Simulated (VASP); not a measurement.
# Mg (P6_3/mmc) in VASP: further runs

Mg is run at these levels: PBE+D3(BJ); tasks: relaxation of shape and atoms at fixed volume, single point.

Everything below comes from runs of VASP 6.6.1. Logs are shortened: lines on timing, memory, paths and dates and some standing lists are left out, and cuts for length are marked.

## (1) The cell of the first run

Symmetry: P6_3/mmc, No. 194, hexagonal system. Conventional cell: a = 3.086 Å, b = 3.086 Å, c = 4.946 Å, α = 90.00°, β = 90.00°, γ = 120.00°. Within 4.0 Å of Mg (site symmetry -6m2) lie 12 Mg at 3.05 to 3.09 Å.

## (2) Relaxation of shape and atoms at fixed volume, PBE+D3(BJ) (20.40 Å³/atom)

The input, INCAR:

```
SYSTEM = Mg
PREC = Accurate
ENCUT = 600
EDIFF = 1E-7
ISMEAR = 0
SIGMA = 0.1
LREAL = .FALSE.
LASPH = .TRUE.
NELM = 120
ALGO = Normal
ISIF = 4
LWAVE = .FALSE.
LCHARG = .FALSE.
GGA = PE
IVDW = 12
IBRION = 2
NSW = 50
EDIFFG = -0.01
GGA_COMPAT = .FALSE.
NELMIN = 4
```

The input, KPOINTS:

```
Automatic mesh
0
G
  15 15 8
  0 0 0
```

The input, POSCAR:

```
Mg
1.0
    3.0864341783      0.0000000000      0.0000000000
   -1.5432170892      2.6729304055      0.0000000000
    0.0000000000      0.0000000000      4.9456331370
Mg
2
Direct
    0.3333333333      0.6666666667      0.2500000000
    0.6666666667      0.3333333333      0.7500000000
```

Potentials or basis: VASP PAW PBE potentials, release 64 (Mg).

Launch:

```console
$ cat potpaw_PBE.64/Mg/POTCAR > POTCAR
$ mpirun -np 1 vasp_std > vasp.out
```

OUTCAR:

```text
SYSTEM = Mg
   PREC = Accurate
   ENCUT = 600
   EDIFF = 1E-7
   ISMEAR = 0
   LREAL = .FALSE.
   LASPH = .TRUE.
   NELM = 120
   ISIF = 4
   GGA = PE
   IVDW = 12
   IBRION = 2
   NSW = 50
   EDIFFG = -0.01
   NELMIN = 4
 IVDW          = 12

 ion  position               nearest neighbor table
   1  0.333  0.667  0.250-   2 3.05   2 3.05   2 3.05   2 3.05   2 3.05   2 3.05
   2  0.667  0.333  0.750-   1 3.05   1 3.05   1 3.05   1 3.05   1 3.05   1 3.05

  LATTYP: Found a hexagonal cell.
 ALAT       =     3.0864341783
 C/A-ratio  =     1.6023776472

  Lattice vectors:

 A1 = (   3.0864341783,   0.0000000000,   0.0000000000)
 A2 = (  -1.5432170892,   2.6729304055,   0.0000000000)
 A3 = (   0.0000000000,   0.0000000000,   4.9456331370)

Analysis of symmetry for initial positions (statically):
=====================================================================
 Subroutine PRICEL returns:
 Original cell was already a primitive cell.

 Routine SETGRP: Setting up the symmetry group for a
 hexagonal supercell.

 Subroutine GETGRP returns: Found 24 space group operations
 (whereof 12 operations were pure point group operations)
 out of a pool of 24 trial point group operations.

The static configuration has the point symmetry D_3d.
 The point group associated with its full space group is D_6h.

Analysis of symmetry for dynamics (positions and initial velocities):
=====================================================================
 Subroutine PRICEL returns:
 Original cell was already a primitive cell.

 Routine SETGRP: Setting up the symmetry group for a
 hexagonal supercell.

 Subroutine GETGRP returns: Found 24 space group operations
 (whereof 12 operations were pure point group operations)
 out of a pool of 24 trial point group operations.

The dynamic configuration has the point symmetry D_3d.
 The point group associated with its full space group is D_6h.

 Subroutine INISYM returns: Found 24 space group operations
 (whereof 12 operations are pure point group operations),
 and found     1 'primitive' translations

----------------------------------------------------------------------------------------

                                     Primitive cell

  volume of cell :      40.8006

  direct lattice vectors                    reciprocal lattice vectors
     3.086434178  0.000000000  0.000000000     0.323998486  0.187060613  0.000000000
    -1.543217089  2.672930405  0.000000000     0.000000000  0.374121226  0.000000000
     0.000000000  0.000000000  4.945633137     0.000000000  0.000000000  0.202198581

  length of vectors
     3.086434178  3.086434178  4.945633137     0.374121226  0.374121226  0.202198581

  position of ions in fractional coordinates (direct lattice)
     0.333333333  0.666666667  0.250000000
     0.666666667  0.333333333  0.750000000

  ion indices of the primitive-cell ions
   primitive index   ion index
                 1           1
                 2           2

----------------------------------------------------------------------------------------

 KPOINTS: Automatic mesh

Automatic generation of k-mesh.
 Grid dimensions read from file:
 generate k-points for:   15   15    8

 Generating k-lattice:

  Cartesian coordinates                     Fractional coordinates (reciprocal lattice)
     0.021599899  0.012470708  0.000000000     0.066666667 -0.000000000  0.000000000
     0.000000000  0.024941415  0.000000000     0.000000000  0.066666667  0.000000000
     0.000000000  0.000000000  0.025274823     0.000000000  0.000000000  0.125000000

  Length of vectors
     0.024941415  0.024941415  0.025274823

  Shift w.r.t. Gamma in fractional coordinates (k-lattice)
     0.000000000  0.000000000  0.000000000

 Subroutine IBZKPT returns following result:
 ===========================================

 Found    135 irreducible k-points:

 Following reciprocal coordinates:
            Coordinates               Weight
  0.000000  0.000000  0.000000      1.000000
  0.066667  0.000000  0.000000      6.000000
  0.133333  0.000000  0.000000      6.000000
  0.200000  0.000000  0.000000      6.000000
  0.266667  0.000000  0.000000      6.000000
  0.333333  0.000000  0.000000      6.000000
[... 16 lines left out ...]
  0.333333  0.200000  0.000000     12.000000
  0.400000  0.200000  0.000000      6.000000
 [... further k-points ...]
   k-points           NKPTS =    135   k-points in BZ     NKDIM =    135   number of bands    NBANDS=      6
   number of dos      NEDOS =    301   number of ions     NIONS =      2
   total plane-waves  NPLWV =  31360
   dimension x,y,z NGX =    28 NGY =   28 NGZ =   40
   dimension x,y,z NGXF=    56 NGYF=   56 NGZF=   80
   ions per type =               2
   NGX,Y,Z   is equivalent  to a cutoff of  15.08, 15.08, 13.45 a.u.
   NGXF,Y,Z  is equivalent  to a cutoff of  30.16, 30.16, 26.89 a.u.
 SYSTEM =  Mg
   PREC   = accura    normal or accurate (medium, high low for compatibility)
   ISTART =      0    job   : 0-new  1-cont  2-samecut
   ICHARG =      2    charge: 1-file 2-atom 10-const
   ISPIN  =      1    spin polarized calculation?
   LNONCOLLINEAR =      F non collinear calculations
   LSORBIT =      F    spin-orbit coupling
   LASPH  =      T    aspherical Exc in radial PAW
   ENCUT  =  600.0 eV  44.10 Ry    6.64 a.u.   6.16  6.16  9.88*2*pi/ulx,y,z
   NELM   =    120;   NELMIN=  4; NELMDL= -5     # of ELM steps
   EDIFF  = 0.1E-06   stopping-criterion for ELM
   LREAL  =      F    real-space projection
   EDIFFG = -.1E-01   stopping-criterion for IOM
   NSW    =     50    number of steps for IOM
   IBRION =      2    ionic relax: 0-MD 1-quasi-New 2-CG
   NFREE  =      1    steps in history (QN), initial steepest desc. (CG)
   ISIF   =      4    stress and relaxation
   ISYM   =      2    0-nonsym 1-usesym 2-fastsym
   POTIM  = 0.5000    time-step for ionic-motion
   TEBEG  =    0.0;   TEEND  =   0.0 temperature during run
   PSTRESS=    0.0 pullay stress
   NELECT =       4.0000    total number of electrons
   NUPDOWN=      -1.0000    fix difference up-down
   EMIN   =  10.00;   EMAX   =-10.00  energy-range for DOS
   EFERMI =   0.00;   METHOD = LEGACY
   ISMEAR =     0;   SIGMA  =   0.10  broadening in eV -4-tet -1-fermi 0-gaus
   EFERMI_NEDOS =   21; number of points for ismear=-14 and -15
   IALGO  =     38    algorithm
   IMIX   =      4    mixing-type and parameters
     AMIX     =   0.40;   BMIX     =  1.00
     AMIX_MAG =   1.60;   BMIX_MAG =  1.00
  volume/ion in A,a.u.               =      20.40       137.67
  Fermi-wavevector in a.u.,A,eV,Ry     =   0.754871  1.426499  7.753007  0.569830
  Thomas-Fermi vector in A             =   1.852636
   LORBIT       =      0    0 simple, 1 ext, 2 COOP (PROOUT), +10 PAW based schemes
   GGA     = PE    functional components
   LHFCALC =     F    Hartree Fock is set to
   AEXX    =    0.0000 exact exchange contribution
   IVDW    =    12    specifies the selected vdW correction
   LEPSILON=     F    determine dielectric tensor
   LRPA    =     F    only Hartree local field effects (RPA)
 conjugate gradient relaxation of ions
 non-spin polarized calculation
 Gauss-broadening in eV      SIGMA  =   0.10
  energy-cutoff  :      600.00
  volume of cell :       40.80
 maximum number of plane-waves:      1387
 NGX is ok and might be reduce to    28

 number of electron       4.0000000 magnetization

 Free energy of the ion-electron system (eV)
  ---------------------------------------------------
  ext. energy  EPLUGINS =         0.00000000
  ---------------------------------------------------
  free energy    TOTEN  =        -2.94242346 eV

  energy without entropy =       -2.93823442  energy(sigma->0) =       -2.94032894

 E-fermi :   3.2760     XC(G=0):  -8.8640

 val. band max:        3.2706690783   @ k =   0.3333   0.1333   0.0000
 cond. band min:       3.2939569686   @ k =   0.2000   0.0667   0.0000
 fundamental gap:      0.0232878903
 Fermi energy:         3.2759754800

 k-point     1 :       0.0000    0.0000    0.0000
  band No.  band energies     occupation
      1      -4.1756      2.00000
      2       1.4766      2.00000
      3       2.1719      2.00000
      4      14.7716      0.00000
      5      14.7717      0.00000
      6      15.1053      0.00000

 k-point     2 :       0.0667    0.0000    0.0000
  band No.  band energies     occupation
      1      -4.0817      2.00000
      2       1.5610      2.00000
      3       2.2619      2.00000
      4      12.9902      0.00000
      5      13.8669      0.00000
      6      14.6961      0.00000

 k-point     3 :       0.1333    0.0000    0.0000
  band No.  band energies     occupation
      1      -3.8006      2.00000
      2       1.8144      2.00000
      3       2.5289      2.00000
      4      10.8311      0.00000
      5      12.9582      0.00000
      6      13.6436      0.00000

 k-point     4 :       0.2000    0.0000    0.0000
  band No.  band energies     occupation
      1      -3.3341      2.00000
      2       2.2373      2.00000
      3       2.9618      1.99999
      4       8.7670      0.00000
      5      12.1974      0.00000
      6      12.5367      0.00000

 k-point     5 :       0.2667    0.0000    0.0000
  band No.  band energies     occupation
      1      -2.6854      2.00000
      2       2.8303      2.00000
      3       3.5233      0.00047
      4       6.8763      0.00000
      5      11.4032      0.00000
      6      11.5888      0.00000

 k-point     6 :       0.3333    0.0000    0.0000
  band No.  band energies     occupation
      1      -1.8586      2.00000
      2       3.5942      0.00001
      3       3.9403      0.00000
      4       5.4366      0.00000
      5      10.0125      0.00000
      6      10.2132      0.00000

 k-point     7 :       0.4000   -0.0000    0.0000
  band No.  band energies     occupation
      1      -0.8597      2.00000
      2       3.0166      1.99976
      3       4.5294      0.00000
      4       5.6366      0.00000
      5       8.3854      0.00000
      6       8.9798      0.00000

 k-point     8 :       0.4667    0.0000    0.0000
  band No.  band energies     occupation
      1       0.3023      2.00000
      2       1.6177      2.00000
      3       5.6324      0.00000
      4       6.5888      0.00000
      5       6.9354      0.00000
      6       7.7710      0.00000
[... 91 lines left out ...]
 k-point    19 :       0.3333    0.1333    0.0000
  band No.  band energies     occupation
      1      -0.5895      2.00000
      2       3.2707      1.05982
      3       4.7847      0.00000
      4       5.6882      0.00000
      5       7.5016      0.00000
      6       8.6390      0.00000

 k-point    20 :       0.4000    0.1333    0.0000
  band No.  band energies     occupation
      1       0.5680      2.00000
      2       1.8787      2.00000
      3       5.8869      0.00000
      4       6.3021      0.00000
      5       7.1926      0.00000
      6       7.2790      0.00000

 k-point    21 :       0.2000    0.2000    0.0000
  band No.  band energies     occupation
      1      -1.6761      2.00000
      2       3.7641      0.00000
      3       4.2677      0.00000
      4       6.1502      0.00000
      5       7.0512      0.00000
      6      11.1977      0.00000

 k-point    22 :       0.2667    0.2000    0.0000
  band No.  band energies     occupation
      1      -0.7694      2.00000
      2       4.1900      0.00000
      3       4.6146      0.00000
      4       5.2318      0.00000
      5       6.7265      0.00000
      6       9.7225      0.00000

 k-point    23 :       0.3333    0.2000    0.0000
  band No.  band energies     occupation
      1       0.3037      2.00000
      2       2.8930      2.00000
      3       5.2202      0.00000
      4       5.6349      0.00000
      5       7.0952      0.00000
      6       8.2085      0.00000

 k-point    24 :       0.4000    0.2000    0.0000
  band No.  band energies     occupation
      1       1.4774      2.00000
      2       1.5915      2.00000
      3       5.2204      0.00000
      4       6.7056      0.00000
      5       6.9690      0.00000
      6       7.5078      0.00000

 [... further k-points ...]

------------------------ aborting loop because EDIFF is reached ----------------------------------------

 Edisp (eV)   -0.63832

 E8    (eV) :    -0.2794

  FORCE on cell =-STRESS in cart. coord.  units (eV):
  Direction    XX          YY          ZZ          XY          YZ          ZX
  --------------------------------------------------------------------------------------
  -------------------------------------------------------------------------------------
  Total       0.68281     0.68281     0.67980    -0.00000    -0.00000     0.00000
  in kB      26.81274    26.81274    26.69476    -0.00000    -0.00000     0.00000
  external pressure =       26.77 kB  Pullay stress =        0.00 kB

 VOLUME and BASIS-vectors are now :
 -----------------------------------------------------------------------------
  energy-cutoff  :      600.00
  volume of cell :       40.80
      direct lattice vectors                 reciprocal lattice vectors
     3.086434178  0.000000000  0.000000000     0.323998486  0.187060613  0.000000000
    -1.543217089  2.672930405  0.000000000     0.000000000  0.374121226  0.000000000
     0.000000000  0.000000000  4.945633137     0.000000000  0.000000000  0.202198581

 POSITION                                       TOTAL-FORCE (eV/Angst)
 -----------------------------------------------------------------------------------
     -0.00000      1.78195      1.23641         0.000000     -0.000000      0.000000
      1.54322      0.89098      3.70922        -0.000000      0.000000      0.000000
 -----------------------------------------------------------------------------------
    total drift:                                0.000000     -0.000000      0.000000

  FREE ENERGIE OF THE ION-ELECTRON SYSTEM (eV)
  ---------------------------------------------------
  free  energy   TOTEN  =        -3.5807476051 eV

  energy  without entropy=       -3.5765585644  energy(sigma->0) =       -3.57865308

 reached required accuracy - stopping structural energy minimisation
```

Run time: 28 s. Hardware: 1 thread of Intel Xeon 8481C, shared host; peak memory 0.21 GiB.

What came out:

```yaml
Free_energy: -3.5807 eV
Pressure_after_relaxing: 2.7 GPa
Band_gap_on_the_k_mesh: zero (bands 2 and 3 overlap by 2.02 eV)
Dispersion_energy_per_atom: -0.319 eV
```

Final structure:
```
Mg
1.0
     3.08643    0.00000    0.00000
    -1.54322    2.67293    0.00000
     0.00000    0.00000    4.94563
Mg
2
Direct
  0.33333 0.66667 0.25000
  0.66667 0.33333 0.75000
```

Levels at points of the mesh, in eV from the Fermi level:
```tsv
k point	band 1	band 2	band 3	band 4	band 5
(0.00, 0.00, 0.00)	-7.45	-1.80	-1.10	11.50	11.50
(0.00, 0.00, 0.50)	-5.92	-5.92	5.62	5.62	12.27
```

## (3) Single point, PBE+D3(BJ) (19.75 Å³/atom)

This run uses another cell than the first one, of 19.75 Å³/atom.

The input, INCAR:

```
PREC = Accurate ; ENCUT = 600
EDIFF = 1E-6 ; ISMEAR = 0
SIGMA = 0.1 ; LREAL = F
LASPH = T ; NELM = 120
ALGO = Normal ; ISIF = 2
LWAVE = F ; LCHARG = F
GGA = PE ; IVDW = 12
NBANDS = 9 ; GGA_COMPAT = F
```

The input, KPOINTS:

```
Automatic mesh
0
Gamma
  15 15 8
```

The input, POSCAR:

```
Mg
1.0
    3.0532441417      0.0000000000      0.0000000000
   -1.5266220709      2.6441869907      0.0000000000
    0.0000000000      0.0000000000      4.8924501643
Mg
2
Direct
    0.3333333333      0.6666666667      0.2500000000
    0.6666666667      0.3333333333      0.7500000000
```

Potentials or basis: VASP PAW PBE potentials, release 64 (Mg).

Launch:

```console
$ cat potpaw_PBE.64/Mg/POTCAR > POTCAR
$ mpirun -np 1 vasp_std > vasp.out
```

Wall time 18 s (1 thread of Intel Xeon 8481C, shared host); peak memory 0.21 GiB.

Results (log left out):

```yaml
Free_energy: -3.5520 eV
Pressure: 4.4 GPa
Band_gap_on_the_k_mesh: zero (bands 2 and 3 overlap by 2.02 eV)
Dispersion_energy_per_atom: -0.330 eV
```

Levels at points of the mesh, in eV from the Fermi level:
```csv
k point,band 1,band 2,band 3,band 4,band 5,band 6,band 7
"(0.00, 0.00, 0.00)",-7.60,-1.85,-1.10,11.69,11.69,12.10,12.10
"(0.00, 0.00, 0.50)",-6.04,-6.04,5.72,5.72,12.47,12.47,12.47
```

Caveat: the cell stands under pressure.

The gap in the log of VASP goes by the Fermi energy; the results here count the filled bands.